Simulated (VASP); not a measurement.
# CdTe (P6_3/mmc) in VASP: notebook

Aim: see how the results for CdTe move with the level of theory and the settings. Levels: PBEsol, LDA. Tasks: relaxation of cell and atoms.

All numbers are computed with VASP 6.6.1; they aren't measurements. Logs are shortened: lines on timing, memory, paths and dates and some standing lists are left out, and cuts for length are marked.

### 1 The cell of the first run

Symmetry: P6_3/mmc, No. 194, hexagonal system. Conventional cell: a = 4.940 Å, b = 4.940 Å, c = 6.620 Å, α = 90.00°, β = 90.00°, γ = 120.00°. Within 3.8 Å of Cd (site symmetry -6m2) lie 5 Te at 2.85 to 3.31 Å. Within 3.8 Å of Te (site symmetry -6m2) lie 5 Cd at 2.85 to 3.31 Å.

### 2 Relaxation of cell and atoms, PBEsol

File INCAR:

```
ALGO = Normal ; EDIFF = 1E-6
EDIFFG = -0.005 ; ENCUT = 600
GGA = PS ; IBRION = 2
ISIF = 3 ; ISMEAR = -1
LASPH = True ; LCHARG = False
LREAL = False ; LWAVE = False
NELM = 60 ; NSW = 80
PREC = Accurate ; SIGMA = 0.02
```

File KPOINTS:

```
k-points
0
Gamma
  6 6 4
```

File POSCAR:

```
CdTe
1.0
    4.9396267885      0.0000000000      0.0000000000
   -2.4698133942      4.2778422840      0.0000000000
    0.0000000000      0.0000000000      6.6200830321
Cd Te
2 2
Direct
    0.3333333333      0.6666666667      0.2500000000
    0.6666666667      0.3333333333      0.7500000000
    0.6666666667      0.3333333333      0.2500000000
    0.3333333333      0.6666666667      0.7500000000
```

Potentials or basis: VASP PAW PBE potentials, release 64 (Cd, Te).

Started as:

```
> cat potpaw_PBE.64/Cd/POTCAR potpaw_PBE.64/Te/POTCAR > POTCAR
> mpirun -np 1 vasp_std > vasp.out
```

OUTCAR:

```text
EDIFF = 1E-6
   EDIFFG = -0.005
   ENCUT = 600
   GGA = PS
   IBRION = 2
   ISIF = 3
   ISMEAR = -1
   LASPH = True
   LREAL = False
   NELM = 60
   NSW = 80
   PREC = Accurate

 ion  position               nearest neighbor table
   1  0.333  0.667  0.250-   3 2.85   3 2.85   3 2.85   4 3.31   4 3.31
   2  0.667  0.333  0.750-   4 2.85   4 2.85   4 2.85   3 3.31   3 3.31
   3  0.667  0.333  0.250-   1 2.85   1 2.85   1 2.85   2 3.31   2 3.31
   4  0.333  0.667  0.750-   2 2.85   2 2.85   2 2.85   1 3.31   1 3.31

  LATTYP: Found a hexagonal cell.
 ALAT       =     4.9396267885
 C/A-ratio  =     1.3401990303

  Lattice vectors:

 A1 = (   4.9396267885,   0.0000000000,   0.0000000000)
 A2 = (  -2.4698133942,   4.2778422840,   0.0000000000)
 A3 = (   0.0000000000,   0.0000000000,   6.6200830321)

Analysis of symmetry for initial positions (statically):
=====================================================================
 Subroutine PRICEL returns:
 Original cell was already a primitive cell.

 Routine SETGRP: Setting up the symmetry group for a
 hexagonal supercell.

 Subroutine GETGRP returns: Found 24 space group operations
 (whereof 12 operations were pure point group operations)
 out of a pool of 24 trial point group operations.

The static configuration has the point symmetry D_3d.
 The point group associated with its full space group is D_6h.

Analysis of symmetry for dynamics (positions and initial velocities):
=====================================================================
 Subroutine PRICEL returns:
 Original cell was already a primitive cell.

 Routine SETGRP: Setting up the symmetry group for a
 hexagonal supercell.

 Subroutine GETGRP returns: Found 24 space group operations
 (whereof 12 operations were pure point group operations)
 out of a pool of 24 trial point group operations.

The dynamic configuration has the point symmetry D_3d.
 The point group associated with its full space group is D_6h.

 Subroutine INISYM returns: Found 24 space group operations
 (whereof 12 operations are pure point group operations),
 and found     1 'primitive' translations

----------------------------------------------------------------------------------------

                                     Primitive cell

  volume of cell :     139.8886

  direct lattice vectors                    reciprocal lattice vectors
     4.939626789  0.000000000  0.000000000     0.202444444  0.116881354  0.000000000
    -2.469813394  4.277842284  0.000000000     0.000000000  0.233762709  0.000000000
     0.000000000  0.000000000  6.620083032     0.000000000  0.000000000  0.151055507

  length of vectors
     4.939626789  4.939626788  6.620083032     0.233762709  0.233762709  0.151055507

  position of ions in fractional coordinates (direct lattice)
     0.333333333  0.666666667  0.250000000
     0.666666667  0.333333333  0.750000000
     0.666666667  0.333333333  0.250000000
     0.333333333  0.666666667  0.750000000

  ion indices of the primitive-cell ions
   primitive index   ion index
                 1           1
                 2           2
                 3           3
                 4           4

----------------------------------------------------------------------------------------

 KPOINTS: k-points

Automatic generation of k-mesh.
 Grid dimensions read from file:
 generate k-points for:    6    6    4

 Generating k-lattice:

  Cartesian coordinates                     Fractional coordinates (reciprocal lattice)
     0.033740741  0.019480226  0.000000000     0.166666667  0.000000000  0.000000000
     0.000000000  0.038960451  0.000000000     0.000000000  0.166666667  0.000000000
     0.000000000  0.000000000  0.037763877     0.000000000  0.000000000  0.250000000

  Length of vectors
     0.038960451  0.038960451  0.037763877

  Shift w.r.t. Gamma in fractional coordinates (k-lattice)
     0.000000000  0.000000000  0.000000000

 Subroutine IBZKPT returns following result:
 ===========================================

 Found     21 irreducible k-points:

 Following reciprocal coordinates:
            Coordinates               Weight
  0.000000  0.000000  0.000000      1.000000
  0.166667  0.000000  0.000000      6.000000
  0.333333  0.000000  0.000000      6.000000
  0.500000  0.000000  0.000000      3.000000
  0.166667  0.166667  0.000000      6.000000
  0.333333  0.166667  0.000000     12.000000
[... 13 lines left out ...]
  0.333333  0.166667  0.500000     12.000000
  0.333333  0.333333  0.500000      2.000000
   k-points           NKPTS =     21   k-points in BZ     NKDIM =     21   number of bands    NBANDS=     22
   number of dos      NEDOS =    301   number of ions     NIONS =      4
   total plane-waves  NPLWV =  86400
   dimension x,y,z NGX =    40 NGY =   40 NGZ =   54
   dimension x,y,z NGXF=    80 NGYF=   80 NGZF=  108
   ions per type =               2   2
   NGX,Y,Z   is equivalent  to a cutoff of  13.46, 13.46, 13.56 a.u.
   NGXF,Y,Z  is equivalent  to a cutoff of  26.92, 26.92, 27.12 a.u.
 SYSTEM =  unknown system
   PREC   = accura    normal or accurate (medium, high low for compatibility)
   ISTART =      0    job   : 0-new  1-cont  2-samecut
   ICHARG =      2    charge: 1-file 2-atom 10-const
   ISPIN  =      1    spin polarized calculation?
   LNONCOLLINEAR =      F non collinear calculations
   LSORBIT =      F    spin-orbit coupling
   LASPH  =      T    aspherical Exc in radial PAW
   ENCUT  =  600.0 eV  44.10 Ry    6.64 a.u.   9.87  9.87 13.22*2*pi/ulx,y,z
   NELM   =     60;   NELMIN=  2; NELMDL= -5     # of ELM steps
   EDIFF  = 0.1E-05   stopping-criterion for ELM
   LREAL  =      F    real-space projection
   EDIFFG = -.5E-02   stopping-criterion for IOM
   NSW    =     80    number of steps for IOM
   IBRION =      2    ionic relax: 0-MD 1-quasi-New 2-CG
   NFREE  =      1    steps in history (QN), initial steepest desc. (CG)
   ISIF   =      3    stress and relaxation
   ISYM   =      2    0-nonsym 1-usesym 2-fastsym
   POTIM  = 0.5000    time-step for ionic-motion
   TEBEG  =    0.0;   TEEND  =   0.0 temperature during run
   PSTRESS=    0.0 pullay stress
   NELECT =      36.0000    total number of electrons
   NUPDOWN=      -1.0000    fix difference up-down
   EMIN   =  10.00;   EMAX   =-10.00  energy-range for DOS
   EFERMI =   0.00;   METHOD = LEGACY
   ISMEAR =    -1;   SIGMA  =   0.02  broadening in eV -4-tet -1-fermi 0-gaus
   EFERMI_NEDOS =   21; number of points for ismear=-14 and -15
   IALGO  =     38    algorithm
   IMIX   =      4    mixing-type and parameters
     AMIX     =   0.40;   BMIX     =  1.00
     AMIX_MAG =   1.60;   BMIX_MAG =  1.00
  volume/ion in A,a.u.               =      34.97       236.00
  Fermi-wavevector in a.u.,A,eV,Ry     =   1.041314  1.967797 14.753261  1.084334
  Thomas-Fermi vector in A             =   2.175929
   LORBIT       =      0    0 simple, 1 ext, 2 COOP (PROOUT), +10 PAW based schemes
   GGA     = PS    functional components
   LHFCALC =     F    Hartree Fock is set to
   AEXX    =    0.0000 exact exchange contribution
   IVDW    =     0    specifies the selected vdW correction
   LEPSILON=     F    determine dielectric tensor
   LRPA    =     F    only Hartree local field effects (RPA)
 conjugate gradient relaxation of ions
 non-spin polarized calculation
  energy-cutoff  :      600.00
  volume of cell :      139.89
 maximum number of plane-waves:      4698
 NGX is ok and might be reduce to    40

--------------------------------------- Ionic step        1  -------------------------------------------

 number of electron      36.0000002 magnetization

 Free energy of the ion-electron system (eV)
  ---------------------------------------------------
  ext. energy  EPLUGINS =         0.00000000
  ---------------------------------------------------
  free energy    TOTEN  =       -10.36390359 eV

  energy without entropy =      -10.36262587  energy(sigma->0) =      -10.36326473

------------------------ aborting loop because EDIFF is reached ----------------------------------------

  FORCE on cell =-STRESS in cart. coord.  units (eV):
  Direction    XX          YY          ZZ          XY          YZ          ZX
  --------------------------------------------------------------------------------------
  -------------------------------------------------------------------------------------
  Total       -1.8972786     -1.8972786     -1.7043573     -0.0000000      0.0000000      0.0000000
  in kB      -21.7299806    -21.7299806    -19.5204078     -0.0000000      0.0000000      0.0000000
  external PRESSURE =     -20.9934563 kB  Pullay stress =       0.0000000 kB
[... 95 lines left out ...]
  FREE ENERGIE OF THE ION-ELECTRON SYSTEM (eV)
  ---------------------------------------------------
  free  energy   TOTEN  =       -10.4154679968 eV

  energy  without entropy=      -10.4143657463  energy(sigma->0) =      -10.41491687

[... ionic steps 4 to 7 ...]

--------------------------------------- Ionic step        8  -------------------------------------------

 number of electron      35.9999997 magnetization

------------------------ aborting loop because EDIFF is reached ----------------------------------------

  FORCE on cell =-STRESS in cart. coord.  units (eV):
  Direction    XX          YY          ZZ          XY          YZ          ZX
  --------------------------------------------------------------------------------------
  -------------------------------------------------------------------------------------
  Total        0.0480500      0.0480500      0.0402039      0.0000000     -0.0000000     -0.0000000
  in kB        0.5851776      0.5851776      0.4896238      0.0000000     -0.0000000     -0.0000000
  external PRESSURE =       0.5533263 kB  Pullay stress =       0.0000000 kB
[... 61 lines left out ...]
  energy  without entropy=      -10.4188945200  energy(sigma->0) =      -10.41936678

--------------------------------------- Ionic step       10  -------------------------------------------

 number of electron      35.9999997 magnetization

 Free energy of the ion-electron system (eV)
  ---------------------------------------------------
  ext. energy  EPLUGINS =         0.00000000
  ---------------------------------------------------
  free energy    TOTEN  =       -10.41984824 eV

  energy without entropy =      -10.41890247  energy(sigma->0) =      -10.41937535

 E-fermi :   2.6232     XC(G=0):  -8.9386

 val. band max:        2.6180107326   @ k =   0.0000   0.0000   0.0000
 cond. band min:       2.6345854943   @ k =   0.3333   0.3333   0.5000
 fundamental gap:      0.0165747617
 Fermi energy:         2.6232230903

 k-point     1 :       0.0000    0.0000    0.0000
  band No.  band energies     occupation
      1      -8.7843      2.00000
      2      -8.1210      2.00000
      3      -5.8604      2.00000
      4      -5.8604      2.00000
      5      -5.8529      2.00000
      6      -5.8529      2.00000
[... 545 lines left out ...]
  FREE ENERGIE OF THE ION-ELECTRON SYSTEM (eV)
  ---------------------------------------------------
  free  energy   TOTEN  =       -10.4198482376 eV

  energy  without entropy=      -10.4189024669  energy(sigma->0) =      -10.41937535

 reached required accuracy - stopping structural energy minimisation
```

Wall time 13 min (1 thread of Intel Xeon 8259CL, shared host); peak memory 0.34 GiB.

Results:

```yaml
Free_energy: -10.4198 eV
Relaxed_volume: 32.94 Å³/atom
Relaxed_cell: a = 4.874 Å, b = 4.874 Å, c = 6.404 Å, α = 90.00°, β = 90.00°, γ = 120.00°
Space_group_after_relaxing_to_0.1_Å: P6_3/mmc (No. 194)
Energy_gained_by_relaxing: 14.0 meV/atom
Ionic_steps: 10
Pressure_after_relaxing: 0.0 GPa
Band_gap_on_the_k_mesh: zero (bands 18 and 19 overlap by 0.20 eV)
```

The path:
| step | energy change (eV) | largest force (eV/Å) | pressure (GPa) | volume (Å³) |
| --- | --- | --- | --- | --- |
| 1 | 0.0000 | 0.0000 | -2.10 | 139.89 |
| 2 | -0.0488 | 0.0000 | 0.54 | 130.81 |
| 3 | -0.0516 | 0.0000 | -0.01 | 132.43 |
| 4 | -0.0540 | 0.0000 | 0.02 | 132.16 |
| 5 | -0.0555 | 0.0000 | 0.04 | 131.86 |
| 6 | -0.0554 | 0.0000 | 0.09 | 131.25 |
| 7 | -0.0559 | 0.0000 | 0.03 | 131.60 |
| 8 | -0.0559 | 0.0000 | 0.06 | 131.56 |
| 9 | -0.0559 | 0.0000 | 0.04 | 131.58 |
| 10 | -0.0559 | 0.0000 | -0.01 | 131.77 |

Final structure:
```cif
data_structure
_symmetry_space_group_name_H-M 'P 1'
_symmetry_Int_Tables_number 1
_cell_length_a 4.8744
_cell_length_b 4.8744
_cell_length_c 6.4042
_cell_angle_alpha 90.000
_cell_angle_beta 90.000
_cell_angle_gamma 120.000
_cell_volume 131.77
loop_
_atom_site_label
_atom_site_type_symbol
_atom_site_fract_x
_atom_site_fract_y
_atom_site_fract_z
_atom_site_occupancy
Cd1 Cd 0.33333 0.66667 0.25000 1
Cd2 Cd 0.66667 0.33333 0.75000 1
Te1 Te 0.66667 0.33333 0.25000 1
Te2 Te 0.33333 0.66667 0.75000 1
```

Levels at points of the mesh, in eV from the Fermi level:
```tsv
k point	band 16	band 17	band 18	band 19	band 20	band 21
(0.00, 0.00, 0.00)	-0.72	-0.39	-0.39	-0.01	0.46	3.75
(0.50, 0.00, 0.00)	-2.58	-1.41	-1.15	0.90	2.71	4.90
(0.00, 0.00, 0.50)	-0.97	-0.97	-0.97	1.35	1.35	4.07
(0.50, 0.00, 0.50)	-1.95	-0.46	-0.46	2.37	2.37	3.46
```

Caveat: semilocal functionals underestimate gaps, and a narrow one can read as zero; the PAW data sets were made with another functional, which shifts forces and pressure a little; spin-orbit coupling is left out, which moves the levels of the heavy elements.

### 3 Relaxation of cell and atoms, LDA

File INCAR:

```
SYSTEM = CdTe
PREC = Accurate
ENCUT = 600
EDIFF = 1E-6
ISMEAR = -1
SIGMA = 0.02
LREAL = .FALSE.
LASPH = .TRUE.
NELM = 100
ALGO = Normal
ISIF = 3
LWAVE = .FALSE.
LCHARG = .FALSE.
IBRION = 2
NSW = 80
EDIFFG = -0.005
```

File KPOINTS:

```
regular mesh
0
G
  6 6 4
  0 0 0
```

POSCAR is that of step 2.

Potentials or basis: VASP PAW LDA potentials, release 64 (Cd, Te).

Started as:

```
> cat potpaw_LDA.64/Cd/POTCAR potpaw_LDA.64/Te/POTCAR > POTCAR
> mpirun -np 1 vasp_std > vasp.out
```

OUTCAR:

```text
SYSTEM = CdTe
   PREC = Accurate
   ENCUT = 600
   EDIFF = 1E-6
   ISMEAR = -1
   LREAL = .FALSE.
   LASPH = .TRUE.
   NELM = 100
   ISIF = 3
   IBRION = 2
   NSW = 80
   EDIFFG = -0.005

 ion  position               nearest neighbor table
   1  0.333  0.667  0.250-   3 2.85   3 2.85   3 2.85   4 3.31   4 3.31
   2  0.667  0.333  0.750-   4 2.85   4 2.85   4 2.85   3 3.31   3 3.31
   3  0.667  0.333  0.250-   1 2.85   1 2.85   1 2.85   2 3.31   2 3.31
   4  0.333  0.667  0.750-   2 2.85   2 2.85   2 2.85   1 3.31   1 3.31

  LATTYP: Found a hexagonal cell.
 ALAT       =     4.9396267885
 C/A-ratio  =     1.3401990303

  Lattice vectors:

 A1 = (   4.9396267885,   0.0000000000,   0.0000000000)
 A2 = (  -2.4698133942,   4.2778422840,   0.0000000000)
 A3 = (   0.0000000000,   0.0000000000,   6.6200830321)

[... 285 lines left out ...]
  free  energy   TOTEN  =       -11.5126554792 eV

  energy  without entropy=      -11.5116502641  energy(sigma->0) =      -11.51215287

[... ionic steps 4 to 7 ...]

--------------------------------------- Ionic step        8  -------------------------------------------

 number of electron      36.0000003 magnetization

------------------------ aborting loop because EDIFF is reached ----------------------------------------
[... 71 lines left out ...]
--------------------------------------- Ionic step       10  -------------------------------------------

 number of electron      36.0000003 magnetization

 Free energy of the ion-electron system (eV)
  ---------------------------------------------------
  ext. energy  EPLUGINS =         0.00000000
  ---------------------------------------------------
  free energy    TOTEN  =       -11.52061847 eV

  energy without entropy =      -11.51989953  energy(sigma->0) =      -11.52025900

 E-fermi :   2.9128     XC(G=0):  -9.2604

 val. band max:        2.8585148046   @ k =   0.0000   0.0000   0.0000
 cond. band min:       2.9331030629   @ k =   0.3333   0.3333   0.5000
 fundamental gap:      0.0745882584
 Fermi energy:         2.9128450146

 k-point     1 :       0.0000    0.0000    0.0000
  band No.  band energies     occupation
      1      -8.7332      2.00000
      2      -8.0218      2.00000
      3      -5.7263      2.00000
      4      -5.7263      2.00000
      5      -5.7182      2.00000
      6      -5.7182      2.00000
[... 545 lines left out ...]
  FREE ENERGIE OF THE ION-ELECTRON SYSTEM (eV)
  ---------------------------------------------------
  free  energy   TOTEN  =       -11.5206184679 eV

  energy  without entropy=      -11.5198995270  energy(sigma->0) =      -11.52025900

 reached required accuracy - stopping structural energy minimisation
```

It took 11 min on 1 thread of Intel Xeon 8259CL, shared host; peak memory 0.28 GiB.

Results:

```
Free energy                           : -11.5206 eV
Relaxed volume                        : 31.79 Å³/atom
Relaxed cell                          : a = 4.822 Å, b = 4.822 Å, c = 6.315 Å, α = 90.00°, β = 90.00°, γ = 120.00°
Space group after relaxing (to 0.1 Å) : P6_3/mmc (No. 194)
Energy gained by relaxing             : 37.0 meV/atom
Ionic steps                           : 10
Pressure after relaxing               : 0.0 GPa
Band gap on the k mesh                : zero (bands 18 and 19 overlap by 0.31 eV)
```

Step by step:
```tsv
step	energy change (eV)	largest force (eV/Å)	pressure (GPa)	volume (Å³)
1	0.0000	0.0000	-3.48	139.89
2	-0.1281	0.0000	1.20	125.07
3	-0.1399	0.0000	-0.04	128.12
4	-0.1444	0.0000	-0.01	127.74
5	-0.1476	0.0000	0.03	127.17
6	-0.1478	0.0000	0.09	126.97
7	-0.1478	0.0000	0.05	127.02
8	-0.1478	0.0000	0.07	127.00
9	-0.1478	0.0000	-0.04	127.35
10	-0.1478	0.0000	-0.01	127.15
```

Final structure:
```cif
data_structure
_symmetry_space_group_name_H-M 'P 1'
_symmetry_Int_Tables_number 1
_cell_length_a 4.8218
_cell_length_b 4.8218
_cell_length_c 6.3149
_cell_angle_alpha 90.000
_cell_angle_beta 90.000
_cell_angle_gamma 120.000
_cell_volume 127.15
loop_
_atom_site_label
_atom_site_type_symbol
_atom_site_fract_x
_atom_site_fract_y
_atom_site_fract_z
_atom_site_occupancy
Cd1 Cd 0.33333 0.66667 0.25000 1
Cd2 Cd 0.66667 0.33333 0.75000 1
Te1 Te 0.66667 0.33333 0.25000 1
Te2 Te 0.33333 0.66667 0.75000 1
```

Caveat: semilocal functionals underestimate gaps, and a narrow one can read as zero; spin-orbit coupling is left out, which moves the levels of the heavy elements.

The gap in the log of VASP goes by the Fermi energy; the results here count the filled bands.